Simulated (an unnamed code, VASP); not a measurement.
# SiGe2 in VASP and in the unnamed code

```
Si Ge
1.0
    -2.00328    1.99739    8.45953
     2.00328   -1.99739    8.45953
     2.00328    1.99739   -8.45953
Si Ge
2 4
Direct
  0.21105 0.96105 0.25000
  0.78895 0.03895 0.75000
  0.12889 0.37889 0.75000
  0.54268 0.29268 0.25000
  0.87111 0.62111 0.25000
  0.45732 0.70732 0.75000
```

Alike in both runs: functional PBE; k mesh 6 × 6 × 6; occupations gaussian, width 0.2 eV; no spin polarisation.

The unnamed code relaxed the structure, and its values are those at the end. VASP's run is a single point on that final structure, the one shown.

|  | VASP | unnamed code |
| --- | --- | --- |
| version | VASP 6.6.1 | unnamed code |
| potentials or method | VASP PAW PBE potentials, release 64 (Si, Ge_d) | scalar-relativistic, plane waves, PAW |
| plane-wave cutoff (eV) | 520 | 420 |
| valence electrons in the cell | 64 | 64 |

```csv
,VASP,unnamed code,unnamed code less VASP
gap on the k mesh at the Fermi level (eV),0.42,0.42,-0.003
least direct gap on the mesh (eV),0.42,0.42,-0.003
pressure (GPa),-0.1,0.0,+0.10
rms of the force components (eV/Å),0.021,0.020,-0.0005
```

Cost of the runs:

- unnamed code: 145 s of wall time on 1 thread of an Intel Xeon at 2.5 GHz (Skylake/Cascade Lake), started by `dft run input.yaml --threads 1 --pin off --max-ram 2560MiB --backend cpu --events-out ev --progress --plain --runs-dir out`.

Each time is that of a single run on a shared host, so it is rough. The unnamed code's time covers its whole relaxation, of 4 steps. The unnamed code was a development build.
